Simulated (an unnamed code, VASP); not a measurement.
One calculation of YPd3, two programs

INCAR

```
SYSTEM = YPd3
PREC = Accurate ; ENCUT = 520
EDIFF = 1E-6 ; ISMEAR = -1
SIGMA = 0.02 ; LREAL = .False.
LASPH = .True. ; NELM = 100
ALGO = Normal ; ISIF = 2
LWAVE = .False. ; LCHARG = .False.
GGA = CA ; NBANDS = 28
```

File KPOINTS:

```
Automatic mesh
0
Gamma
  4 4 4
  0 0 0
```

Contents of POSCAR:

```
YPd3
1.0
    4.0680000000      0.0000000000      0.0000000000
    0.0000000000      4.0680000000      0.0000000000
    0.0000000000      0.0000000000      4.0680000000
Y Pd
1 3
Direct
    0.9930500000      0.9899600000      0.9744700000
    0.9975000000      0.4609800000      0.4918200000
    0.5183600000      0.9674831367      0.5227500000
    0.4963100000      0.5300600000      0.0007300000
```

Input for the unnamed code:

```yaml
crystal:
  lattice:
    - [4.068, 0.0, 0.0]
    - [0.0, 4.068, 0.0]
    - [0.0, 0.0, 4.068]
  atoms:
    - { symbol: "Y", position: [0.99305, 0.98996, 0.97447] }
    - { symbol: Pd, position: [0.9975, 0.46098, 0.49182] }
    - { symbol: Pd, position: [0.51836, 0.9674831366764995, 0.52275] }
    - { symbol: Pd, position: [0.49631, 0.53006, 0.00073] }
basis:
  ecutwfc: 540.0
  xc_grid: 2
kpoints:
  mp_grid:
    grid: [4, 4, 4]
hamiltonian:
  xc: lda
scf:
  convergence:
    dr2_threshold: 1.0e-09
  occupations:
    method: fermi_dirac
    width: 0.02
output:
  forces: true
  stress: true
```

Alike in both runs: task single point; functional LDA; k mesh 4 × 4 × 4; occupations fermi-dirac, width 0.02 eV; no spin polarisation.

|  | VASP | unnamed code |
| --- | --- | --- |
| version | VASP 6.6.1 | unnamed code |
| potentials or method | VASP PAW LDA potentials, release 64 (Y_sv, Pd), cutoff 520 eV | plane waves, PAW |
| valence electrons in the cell | 41 | 65 |

VASP gave:

| Item | Value |
| --- | --- |
| pressure (GPa) | -2.4 |
| traceless stress, the component that is largest in VASP (GPa) | -1.91 |
| rms of the force components (eV/Å) | 0.677 |

Q: What did the unnamed code give for the same quantities?

A: Pressure (GPa): -2.7; traceless stress, the component that is largest in VASP (GPa): -1.90; rms of the force components (eV/Å): 0.669.

LDA's correlation is that of Perdew and Zunger in VASP and of Perdew and Wang (1992) in the unnamed code. Atom by atom the forces differ by 0.009 eV/Å (rms over components). VASP's potentials hold 41 valence electrons a cell and the unnamed code's 65, so a difference there can come from the potentials and not from the codes. The unnamed code's warnings: stress scf threshold loose.

The k mesh is coarse, so the values compare programs but aren't converged.
